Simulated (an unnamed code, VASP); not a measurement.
One calculation of C, two programs

```xyz
8
Lattice="2.4896 0.0000 0.0000 -1.2448 2.1561 0.0000 0.0000 0.0000 8.2143" Properties=species:S:1:pos:R:3 pbc="T T T"
C    -0.0285   -0.0285    0.7634
C     0.0285    0.0285    4.8705
C     0.0285    0.0285    3.3437
C    -0.0285   -0.0285    7.4509
C    -0.0236    1.4138    1.2777
C     1.2684    0.7423    5.3848
C     0.0236    1.4610    2.8295
C     1.2212    0.6951    6.9366
```

Change from the starting cell: mode 4 frozen in at -0.029 Å and mode 5 at -0.029 Å (largest displacements).

Alike in both runs: task single point; functional LDA; k mesh 12 × 12 × 4; occupations gaussian, width 0.05 eV; no spin polarisation.

|  | VASP | unnamed code |
| --- | --- | --- |
| version | VASP 6.6.1 | unnamed code |
| potentials or method | VASP PAW LDA potentials, release 64 (C) | scalar-relativistic, plane waves, PAW |
| plane-wave cutoff (eV) | 520 | 520 |
| valence electrons in the cell | 32 | 32 |

|  | VASP | unnamed code | unnamed code less VASP |
| --- | --- | --- | --- |
| gap on the k mesh at the Fermi level (eV) | 4.58 | 4.59 | +0.012 |
| least direct gap on the mesh (eV) | 5.33 | 5.33 | +0.002 |
| pressure (GPa) | 1.7 | 0.0 | -1.72 |
| traceless stress, the component that is largest in VASP (GPa) | -0.11 | -0.11 | -0.001 |
| rms of the force components (eV/Å) | 0.146 | 0.147 | +0.0004 |

The unnamed code warns that its potentials were made for another functional, while VASP's fit it. LDA's correlation is that of Perdew and Zunger in VASP and of Perdew and Wang (1992) in the unnamed code. Atom by atom the forces differ by 0.003 eV/Å (rms over components).

Cost of the runs:

- unnamed code: 31 s of wall time on 2 threads of an Arm Neoverse N1, started by `dft run input.yaml --threads 2 --pin off --max-ram 4096MiB --backend cpu --events-out ev --progress --plain --runs-dir out`.

Each time is that of a single run on a shared host, so it is rough. A run may also have computed things that aren't shown. The unnamed code was a development build. These times show the scale of the cost.
